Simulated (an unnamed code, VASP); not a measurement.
# Two plane-wave programs on RbCl

```
CELL_PARAMETERS angstrom
0.00000 3.24649 3.24649
3.24649 0.00000 3.24649
3.24649 3.24649 0.00000
ATOMIC_POSITIONS crystal
Rb 0.00000 0.00000 0.00000
Cl 0.50000 0.50000 0.50000
```

Change from the starting cell: volume scaled by 0.975, PAW files.

Alike in both runs: task electric field gradients; functional PBE; k mesh 7 × 7 × 7; occupations fermi-dirac, width 0.02 eV; no spin polarisation.

|  | VASP | unnamed code |
| --- | --- | --- |
| version | VASP 6.6.1 | unnamed code |
| potentials or method | VASP PAW PBE potentials, release 64 (Rb_sv, Cl) | PAW with the unnamed code's default frozen-core files, scalar-relativistic |
| plane-wave cutoff (eV) | 400 | 420 |
| valence electrons in the cell | 16 | 16 |

```tsv
	VASP	unnamed code	unnamed code less VASP
gap on the k mesh at the Fermi level (eV)	5.13	5.13	+0.004
pressure (GPa)	1.7	1.7	-0.01
```

Cost of the runs:

- unnamed code: 2.6 s of wall time on 1 thread of an Intel Xeon Platinum 8259CL (Skylake/Cascade Lake), started by `dft run input.yaml --threads 1 --pin off --max-ram 2048MiB --backend cpu --events-out ev --progress --plain --runs-dir out`.

Each run was timed once on a shared host, so it is rough. A time includes anything else that the run computed. The unnamed code was a development build.
